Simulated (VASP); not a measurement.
**ZnO: relaxation of cell and atoms with RPBE**

ZnO:

```
Zn O
1.0
     3.24931    0.00000    0.00000
    -1.62465    2.81398    0.00000
     0.00000    0.00000    5.20571
Zn O
2 2
Direct
  0.33333 0.66667 0.50000
  0.66667 0.33333 0.00000
  0.66667 0.33333 0.37901
  0.33333 0.66667 0.87901
```

```json
{
  "Program": "VASP 6.6.1",
  "Task": "relaxation of cell and atoms",
  "Functional": "RPBE",
  "Potentials or basis": "VASP PAW PBE potentials, release 64 (Zn, O)",
  "Cutoff": "600 eV",
  "k mesh": "6 × 6 × 3",
  "Occupations": "gaussian, width 0.01 eV",
  "Spin": "no spin polarisation",
  "Target pressure": "2 GPa",
  "Dipole correction": "no",
  "Further INCAR settings": "ALGO = Normal; EDIFF = 1e-07; IBRION = 2; EDIFFG = -0.01; NSW = 80; ISIF = 3"
}
```

```json
{
 "Relaxed volume": "12.62 Å³/atom",
 "Relaxed cell": "a = 3.309 Å, b = 3.309 Å, c = 5.326 Å, α = 90.00°, β = 90.00°, γ = 120.00°",
 "Space group after relaxing (to 0.1 Å)": "P6_3mc (No. 186)",
 "Energy change on relaxing (the run minimises the enthalpy)": "-27.4 meV/atom",
 "Ionic steps": "5",
 "Pressure after relaxing": "2.0 GPa",
 "Largest force after relaxing": "0.006 eV/Å",
 "Band gap on the k mesh": "0.79 eV"
}
```

Forces in eV/Å, atoms in the order of the input:
```
Zn   0.000  0.000  0.006
Zn   0.000  0.000  0.006
O    0.000  0.000 -0.006
O    0.000  0.000 -0.006
```

Stress tensor (GPa, compression positive):
```
2.01 0.00 0.00
0.00 2.01 0.00
0.00 0.00 2.09
```

The path:
```tsv
step	energy change (eV)	largest force (eV/Å)	pressure (GPa)	volume (Å³)
1	0.0000	0.0814	10.47	47.60
2	-0.1117	0.0241	-1.48	52.06
3	-0.1097	0.0006	2.04	50.50
4	-0.1105	0.0005	1.87	50.56
5	-0.1097	0.0064	2.04	50.49
```

Final structure:
```xyz
4
Lattice="3.3086 0.0000 0.0000 -1.6543 2.8653 0.0000 0.0000 0.0000 5.3264" Properties=species:S:1:pos:R:3 pbc="T T T"
Zn    0.0000    1.9102    2.6605
Zn    1.6543    0.9551    5.3237
O     1.6543    0.9551    2.0215
O     0.0000    1.9102    4.6847
```

Levels at points of the mesh, in eV from the valence-band top:
```tsv
k point	band 15	band 16	band 17	band 18	band 19	band 20	band 21	band 22
(0.00, 0.00, 0.00)	-0.72	-0.07	0.00	0.00	0.79	5.09	8.13	12.69
(0.50, 0.00, 0.00)	-2.63	-2.06	-1.18	-0.77	5.60	6.92	7.64	8.18
```

Wall time 2.8 min on 1 thread of Intel Xeon 8481C (shared host), peak memory 0.18 GiB.

Caveat: the cell is relaxed towards a set pressure, so the run minimises the enthalpy, not the energy; semilocal functionals underestimate gaps, and a narrow one can read as zero; the PAW data sets were made with another functional, which shifts forces and pressure a little. RPBE and its kin give volumes clearly too large for solids.
